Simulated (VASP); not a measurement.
System: Na, in a box.

```
Na
1.0
    10.50000    0.00000    0.00000
     0.00000   11.00000    0.00000
     0.00000    0.00000   11.50000
Na
1
Direct
  0.50000 0.50455 0.50000
```

Base run:

```yaml
Program: VASP 6.6.1
Functional: revPBE
Dispersion: D3(BJ)
Potentials_or_basis: VASP PAW PBE potentials, release 64 (Na_pv)
Cutoff: 400 eV
k_mesh: 1 × 1 × 1
Occupations: gaussian, width 0.005 eV
Spin: collinear spin
Starting_moments: "[0.5] μB"
```

Its results: gap between the frontier levels 1.42 eV; net moment 1.00 μB per cell; site moments Na +0.11 μB.

**Question.** The run is repeated on the same cell with these changes: functional from revPBE to PBE. What comes out?

**Answer.** Gap between the frontier levels 1.63 eV; net moment 1.00 μB per cell; site moments Na +0.11 μB.

Wall time of the runs: PBE+D3(BJ) single point, 2.5 min on one MPI rank of Intel Xeon 8481C; revPBE+D3(BJ) single point, 4.7 min on one MPI rank of Intel Xeon (Emerald Rapids). This isn't a like-for-like benchmark. The hosts were shared with other jobs.
